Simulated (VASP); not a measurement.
# InP3 (R-3m) in VASP: notebook

The runs below take InP3 through single point, with r2SCAN.

Everything below comes from runs of VASP 6.6.1. Logs are shortened: lines on timing, memory, paths and dates and some standing lists are left out, and cuts for length are marked.

## Step 1: The cell of the first run

The structure is trigonal, space group R-3m (No. 166). Conventional cell: a = 7.584 Å, b = 7.584 Å, c = 10.235 Å, α = 90.00°, β = 90.00°, γ = 120.00°. Within 3.6 Å of In (site symmetry 3m) lie 6 P at 2.70 to 2.97 Å. P (site symmetry m) has 2 P at 2.21 Å and 2 In at 2.70 to 2.97 Å within 3.0 Å.

## Step 2: Single point, r2SCAN

POSCAR reads:

```
InP3
1.0
    3.7919569076      2.1892873414      3.4117699900
   -3.7919569076      2.1892873414      3.4117699900
    0.0000000000     -4.3785746827      3.4117699900
In P
2 6
Direct
    0.2706250374      0.2706250374      0.2706250374
    0.7293749626      0.7293749626      0.7293749626
    0.8004324902      0.2440712479      0.8004324902
    0.8004324902      0.8004324902      0.2440712479
    0.2440712479      0.8004324902      0.8004324902
    0.1995675098      0.7559287521      0.1995675098
    0.7559287521      0.1995675098      0.1995675098
    0.1995675098      0.1995675098      0.7559287521
```

INCAR.step1 reads:

```
ALGO = Normal
EDIFF = 1E-4
ENCUT = 520
GGA = PE
ISMEAR = -1
LASPH = True
LCHARG = False
LREAL = False
LWAVE = True
NBANDS = 38
NELM = 80
PREC = Accurate
SIGMA = 0.1
```

INCAR.step2 reads:

```
ALGO = Normal
EDIFF = 1E-6
ENCUT = 520
ISIF = 2
ISMEAR = -1
ISTART = 1
LASPH = True
LCHARG = False
LMIXTAU = True
LREAL = False
LWAVE = False
METAGGA = R2SCAN
NBANDS = 38
NELM = 80
PREC = Accurate
SIGMA = 0.1
```

KPOINTS reads:

```
k-points
0
Gamma
  6 6 6
```

Potentials or basis: VASP PAW PBE potentials, release 64 (In_d, P).

Run with:

```
$ cat potpaw_PBE.64/In_d/POTCAR potpaw_PBE.64/P/POTCAR > POTCAR
$ cp INCAR.step1 INCAR
$ mpirun -np 1 vasp_std > vasp.out
$ cp INCAR.step2 INCAR
$ mpirun -np 1 vasp_std > vasp.out
```

OUTCAR:

```text
EDIFF = 1E-6
   ENCUT = 520
   ISIF = 2
   ISMEAR = -1
   ISTART = 1
   LASPH = True
   LREAL = False
   METAGGA = R2SCAN
   NELM = 80
   PREC = Accurate

 ion  position               nearest neighbor table
   1  0.271  0.271  0.271-   8 2.70   7 2.70   6 2.70   8 2.97   6 2.97   7 2.97
   2  0.729  0.729  0.729-   4 2.70   3 2.70   5 2.70   4 2.97   5 2.97   3 2.97
   3  0.800  0.244  0.800-   7 2.21   8 2.21   2 2.70   2 2.97
   4  0.800  0.800  0.244-   6 2.21   7 2.21   2 2.70   2 2.97
   5  0.244  0.800  0.800-   6 2.21   8 2.21   2 2.70   2 2.97
   6  0.200  0.756  0.200-   5 2.21   4 2.21   1 2.70   1 2.97
   7  0.756  0.200  0.200-   3 2.21   4 2.21   1 2.70   1 2.97
   8  0.200  0.200  0.756-   3 2.21   5 2.21   1 2.70   1 2.97

  LATTYP: Found a trigonal (rhomboedric) cell.
 ALAT       =     5.5508639613
 COS(alpha) =     0.0666691643

  Lattice vectors:

 A1 = (   3.7919569076,   2.1892873414,   3.4117699900)
 A2 = (  -3.7919569076,   2.1892873414,   3.4117699900)
 A3 = (   0.0000000000,  -4.3785746827,   3.4117699900)

Analysis of symmetry for initial positions (statically):
=====================================================================
 Subroutine PRICEL returns:
 Original cell was already a primitive cell.

 Routine SETGRP: Setting up the symmetry group for a
 trigonal (rhombohedral) supercell.

 Subroutine GETGRP returns: Found 12 space group operations
 (whereof 12 operations were pure point group operations)
 out of a pool of 12 trial point group operations.

The static configuration has the point symmetry D_3d.

Analysis of symmetry for dynamics (positions and initial velocities):
=====================================================================
 Subroutine PRICEL returns:
 Original cell was already a primitive cell.

 Routine SETGRP: Setting up the symmetry group for a
 trigonal (rhombohedral) supercell.

 Subroutine GETGRP returns: Found 12 space group operations
 (whereof 12 operations were pure point group operations)
 out of a pool of 12 trial point group operations.

The dynamic configuration has the point symmetry D_3d.

 Subroutine INISYM returns: Found 12 space group operations
 (whereof 12 operations are pure point group operations),
 and found     1 'primitive' translations

----------------------------------------------------------------------------------------

                                     Primitive cell

  volume of cell :     169.9406

[... 101 lines left out ...]
   LREAL  =      F    real-space projection
   EDIFFG = 0.1E-04   stopping-criterion for IOM
   NSW    =      0    number of steps for IOM
   IBRION =     -1    ionic relax: 0-MD 1-quasi-New 2-CG
   NFREE  =      0    steps in history (QN), initial steepest desc. (CG)
   ISIF   =      2    stress and relaxation
   ISYM   =      2    0-nonsym 1-usesym 2-fastsym
   POTIM  = 0.5000    time-step for ionic-motion
   TEBEG  =    0.0;   TEEND  =   0.0 temperature during run
   PSTRESS=    0.0 pullay stress
   NELECT =      56.0000    total number of electrons
   NUPDOWN=      -1.0000    fix difference up-down
   EMIN   =  10.00;   EMAX   =-10.00  energy-range for DOS
   EFERMI =   0.00;   METHOD = LEGACY
   ISMEAR =    -1;   SIGMA  =   0.10  broadening in eV -4-tet -1-fermi 0-gaus
   EFERMI_NEDOS =   21; number of points for ismear=-14 and -15
   IALGO  =     38    algorithm
   IMIX   =      4    mixing-type and parameters
     AMIX     =   0.40;   BMIX     =  1.00
     AMIX_MAG =   1.60;   BMIX_MAG =  1.00
  volume/ion in A,a.u.               =      21.24       143.35
  Fermi-wavevector in a.u.,A,eV,Ry     =   1.130764  2.136833 17.396765  1.278626
  Thomas-Fermi vector in A             =   2.267461
   LORBIT       =      0    0 simple, 1 ext, 2 COOP (PROOUT), +10 PAW based schemes
   METAGGA = R2SCAN    functional components
   LHFCALC =     F    Hartree Fock is set to
   AEXX    =    0.0000 exact exchange contribution
   IVDW    =     0    specifies the selected vdW correction
   LEPSILON=     F    determine dielectric tensor
   LRPA    =     F    only Hartree local field effects (RPA)
 non-spin polarized calculation
  energy-cutoff  :      520.00
  volume of cell :      169.94
 maximum number of plane-waves:      4606
 NGX is ok and might be reduce to    42

 number of electron      55.9999989 magnetization

 Free energy of the ion-electron system (eV)
  ---------------------------------------------------
  ext. energy  EPLUGINS =         0.00000000
  ---------------------------------------------------
  free energy    TOTEN  =      -100.12577725 eV

  energy without entropy =     -100.08969415  energy(sigma->0) =     -100.10773570

 E-fermi :   5.8899     XC(G=0): -10.3611

 val. band max:        5.8726693747   @ k =   0.5000   0.5000   0.3333
 cond. band min:       6.0335473638   @ k =   0.5000   0.5000   0.5000
 fundamental gap:      0.1608779891
 Fermi energy:         5.8899454334

 k-point     1 :       0.0000    0.0000    0.0000
  band No.  band energies     occupation
      1      -9.0946      2.00000
      2      -9.0946      2.00000
      3      -8.9861      2.00000
      4      -8.9861      2.00000
      5      -8.9107      2.00000
      6      -8.9004      2.00000
[... 973 lines left out ...]
     37      10.7503      0.00000
     38      10.8917      0.00000

 [... further k-points ...]
[... 5 lines left out ...]
  --------------------------------------------------------------------------------------
  -------------------------------------------------------------------------------------
  Total       -3.1198832     -3.1198832     -1.9038552      0.0000000     -0.0000000      0.0000000
  in kB      -29.4138423    -29.4138423    -17.9492927      0.0000000     -0.0000000      0.0000000
  external PRESSURE =     -25.5923258 kB  Pullay stress =       0.0000000 kB

 VOLUME and BASIS-vectors are now :
 -----------------------------------------------------------------------------
  energy-cutoff  :      520.00
  volume of cell :      169.94
      direct lattice vectors                 reciprocal lattice vectors
     3.791956908  2.189287341  3.411769990     0.131858039  0.076128274  0.097700998
    -3.791956908  2.189287341  3.411769990    -0.131858039  0.076128274  0.097700998
     0.000000000 -4.378574683  3.411769990     0.000000000 -0.152256548  0.097700998

 POSITION                                       TOTAL-FORCE (eV/Angst)
 -----------------------------------------------------------------------------------
      0.00000      0.00000      2.76993         0.000000      0.000000      0.017120
      0.00000      0.00000      7.46538         0.000000     -0.000000     -0.017120
      2.10970     -1.21803      6.29450         0.043706     -0.025234      0.080972
      0.00000      2.43607      6.29450         0.000000      0.050467      0.080972
     -2.10970     -1.21803      6.29450        -0.043706     -0.025234      0.080972
     -2.10970      1.21803      3.94081        -0.043706      0.025234     -0.080972
      2.10970      1.21803      3.94081         0.043706      0.025234     -0.080972
      0.00000     -2.43607      3.94081         0.000000     -0.050467     -0.080972
 -----------------------------------------------------------------------------------
    total drift:                               -0.000000      0.000000     -0.000000

  FREE ENERGIE OF THE ION-ELECTRON SYSTEM (eV)
  ---------------------------------------------------
  free  energy   TOTEN  =      -100.1257772537 eV

  energy  without entropy=     -100.0896941525  energy(sigma->0) =     -100.10773570
```

Run time: 27 min. Hardware: 1 thread of Intel Xeon 8259CL, shared host; peak memory 0.35 GiB.

What came out:

```
Free energy            : -100.1258 eV
Pressure               : -2.6 GPa
Largest force          : 0.095 eV/Å
Band gap on the k mesh : zero (bands 28 and 29 overlap by 0.50 eV)
```

Forces on the atoms (eV/Å):
```
In   0.000  0.000  0.017
In   0.000  0.000 -0.017
P    0.044 -0.025  0.081
P    0.000  0.050  0.081
P   -0.044 -0.025  0.081
P   -0.044  0.025 -0.081
P    0.044  0.025 -0.081
P    0.000 -0.050 -0.081
```

Caveat: semilocal functionals underestimate gaps, and a narrow one can read as zero; the PAW data sets were made with another functional, which shifts forces and pressure a little; spin-orbit coupling is left out, which moves the levels of the heavy elements.

## Step 3: Single point, r2SCAN

This run uses another cell than the first one, of 21.65 Å³/atom.

POSCAR reads:

```
InP3
1.0
    3.8161101508      2.2032322212      3.4335015911
   -3.8161101508      2.2032322212      3.4335015911
    0.0000000000     -4.4064644474      3.4335015879
In P
2 6
Direct
    0.2704413015      0.2704413015      0.2704413015
    0.7295586985      0.7295586985      0.7295586985
    0.8014201957      0.2439872731      0.8014201957
    0.8014201957      0.8014201957      0.2439872731
    0.2439872731      0.8014201957      0.8014201957
    0.1985798043      0.7560127269      0.1985798043
    0.7560127269      0.1985798043      0.1985798043
    0.1985798043      0.1985798043      0.7560127269
```

INCAR.step1 reads:

```
PREC = Accurate
ENCUT = 520
ISMEAR = -1
SIGMA = 0.1
LREAL = False
LASPH = True
NELM = 60
NBANDS = 38
GGA = PE
ALGO = Normal
EDIFF = 1E-4
LWAVE = True
LCHARG = False
```

INCAR.step2 reads:

```
PREC = Accurate
ENCUT = 520
EDIFF = 1E-7
ISMEAR = -1
SIGMA = 0.1
LREAL = False
LASPH = True
NELM = 60
ALGO = Normal
ISIF = 2
LWAVE = False
LCHARG = False
METAGGA = R2SCAN
LMIXTAU = True
NBANDS = 38
ISTART = 1
```

KPOINTS reads:

```
regular mesh
0
Gamma
  6 6 6
```

Potentials or basis: VASP PAW PBE potentials, release 64 (In_d, P).

Run with:

```
$ cat potpaw_PBE.64/In_d/POTCAR potpaw_PBE.64/P/POTCAR > POTCAR
$ cp INCAR.step1 INCAR
$ mpirun -np 1 vasp_std > vasp.out
$ cp INCAR.step2 INCAR
$ mpirun -np 1 vasp_std > vasp.out
```

OUTCAR:

```text
PREC = Accurate
   ENCUT = 520
   EDIFF = 1E-7
   ISMEAR = -1
   LREAL = False
   LASPH = True
   NELM = 60
   ISIF = 2
   METAGGA = R2SCAN
   ISTART = 1

 ion  position               nearest neighbor table
   1  0.270  0.270  0.270-   6 2.72   7 2.72   8 2.72   6 2.98   7 2.98   8 2.98
   2  0.730  0.730  0.730-   3 2.72   5 2.72   4 2.72   3 2.98   5 2.98   4 2.98
   3  0.801  0.244  0.801-   8 2.22   7 2.22   2 2.72   2 2.98
   4  0.801  0.801  0.244-   6 2.22   7 2.22   2 2.72   2 2.98
   5  0.244  0.801  0.801-   8 2.22   6 2.22   2 2.72   2 2.98
   6  0.199  0.756  0.199-   4 2.22   5 2.22   1 2.72   1 2.98
   7  0.756  0.199  0.199-   4 2.22   3 2.22   1 2.72   1 2.98
   8  0.199  0.199  0.756-   3 2.22   5 2.22   1 2.72   1 2.98

  LATTYP: Found a trigonal (rhomboedric) cell.
 ALAT       =     5.5862207332
 COS(alpha) =     0.0666691633

  Lattice vectors:

 A1 = (   3.8161101508,   2.2032322212,   3.4335015911)
 A2 = (  -3.8161101508,   2.2032322212,   3.4335015911)
 A3 = (   0.0000000000,  -4.4064644474,   3.4335015879)

Analysis of symmetry for initial positions (statically):
[... 188 lines left out ...]
 cond. band min:       5.8105648903   @ k =   0.5000   0.5000   0.5000
 fundamental gap:      0.1586269476
 Fermi energy:         5.6741329592

 k-point     1 :       0.0000    0.0000    0.0000
  band No.  band energies     occupation
      1      -9.2806      2.00000
      2      -9.2806      2.00000
      3      -9.1824      2.00000
      4      -9.1824      2.00000
      5      -9.1149      2.00000
      6      -9.1056      2.00000
[... 973 lines left out ...]
     37      10.4927      0.00000
     38      10.6281      0.00000

 [... further k-points ...]
[... 5 lines left out ...]
  --------------------------------------------------------------------------------------
  -------------------------------------------------------------------------------------
  Total       -4.3493505     -4.3493505     -2.5884119      0.0000000     -0.0000000      0.0000000
  in kB      -40.2314152    -40.2314152    -23.9427647      0.0000000     -0.0000000      0.0000000
  external PRESSURE =     -34.8018651 kB  Pullay stress =       0.0000000 kB

 VOLUME and BASIS-vectors are now :
 -----------------------------------------------------------------------------
  energy-cutoff  :      520.00
  volume of cell :      173.21
      direct lattice vectors                 reciprocal lattice vectors
     3.816110151  2.203232221  3.433501591     0.131023472  0.075646437  0.097082621
    -3.816110151  2.203232221  3.433501591    -0.131023472  0.075646437  0.097082621
     0.000000000 -4.406464447  3.433501588     0.000000000 -0.151292873  0.097082621

 POSITION                                       TOTAL-FORCE (eV/Angst)
 -----------------------------------------------------------------------------------
      0.00000     -0.00000      2.78568        -0.000000     -0.000000      0.013504
      0.00000     -0.00000      7.51482        -0.000000      0.000000     -0.013504
      2.12723     -1.22815      6.34109         0.051279     -0.029606      0.077312
      0.00000      2.45631      6.34109        -0.000000      0.059212      0.077312
     -2.12723     -1.22815      6.34109        -0.051279     -0.029606      0.077312
     -2.12723      1.22815      3.95942        -0.051279      0.029606     -0.077312
      2.12723      1.22815      3.95942         0.051279      0.029606     -0.077312
      0.00000     -2.45631      3.95942        -0.000000     -0.059212     -0.077312
 -----------------------------------------------------------------------------------
    total drift:                                0.000000     -0.000000      0.000000

  FREE ENERGIE OF THE ION-ELECTRON SYSTEM (eV)
  ---------------------------------------------------
  free  energy   TOTEN  =      -100.0695703972 eV

  energy  without entropy=     -100.0327174096  energy(sigma->0) =     -100.05114390
```

OSZICAR.step1:

```text
N       E                     dE             d eps       ncg     rms          rms(c)
DAV:   1     0.468679860740E+03    0.46868E+03   -0.24259E+04  2432   0.153E+03
DAV:   2     0.266009442019E+02   -0.44208E+03   -0.42429E+03  2462   0.381E+02
DAV:   3    -0.352760906091E+02   -0.61877E+02   -0.59769E+02  3040   0.147E+02
DAV:   4    -0.386375348264E+02   -0.33614E+01   -0.33221E+01  3082   0.322E+01
DAV:   5    -0.387846712595E+02   -0.14714E+00   -0.14693E+00  3760   0.720E+00    0.119E+01
DAV:   6    -0.380735684744E+02    0.71110E+00   -0.14649E+00  3506   0.148E+01    0.699E+00
DAV:   7    -0.380329544445E+02    0.40614E-01   -0.65221E-01  3652   0.466E+00    0.193E+00
DAV:   8    -0.380288862638E+02    0.40682E-02   -0.87842E-02  3296   0.257E+00    0.104E+00
DAV:   9    -0.380300092257E+02   -0.11230E-02   -0.77786E-03  3408   0.601E-01    0.324E-01
DAV:  10    -0.380299372835E+02    0.71942E-04   -0.93389E-04  3412   0.249E-01
   1 F= -.38029937E+02 E0= -.38011344E+02  d E =-.371873E-01
```

It took 30 min on 1 thread of Intel Xeon 8259CL, shared host; peak memory 0.35 GiB.

Results:

* Free energy: -100.0696 eV
* Pressure: -3.5 GPa
* Largest force: 0.097 eV/Å
* Band gap on the k mesh: zero (bands 28 and 29 overlap by 0.59 eV)

Forces on the atoms (eV/Å):
```
In   0.000  0.000  0.014
In   0.000  0.000 -0.014
P    0.051 -0.030  0.077
P    0.000  0.059  0.077
P   -0.051 -0.030  0.077
P   -0.051  0.030 -0.077
P    0.051  0.030 -0.077
P    0.000 -0.059 -0.077
```

Stress tensor (GPa, compression positive):
```
-4.02  0.00  0.00
 0.00 -4.02  0.00
 0.00  0.00 -2.39
```

Caveat: the cell stands under tension; semilocal functionals underestimate gaps, and a narrow one can read as zero; the PAW data sets were made with another functional, which shifts forces and pressure a little; spin-orbit coupling is left out, which moves the levels of the heavy elements.

The gap in the log of VASP goes by the Fermi energy; the results here count the filled bands.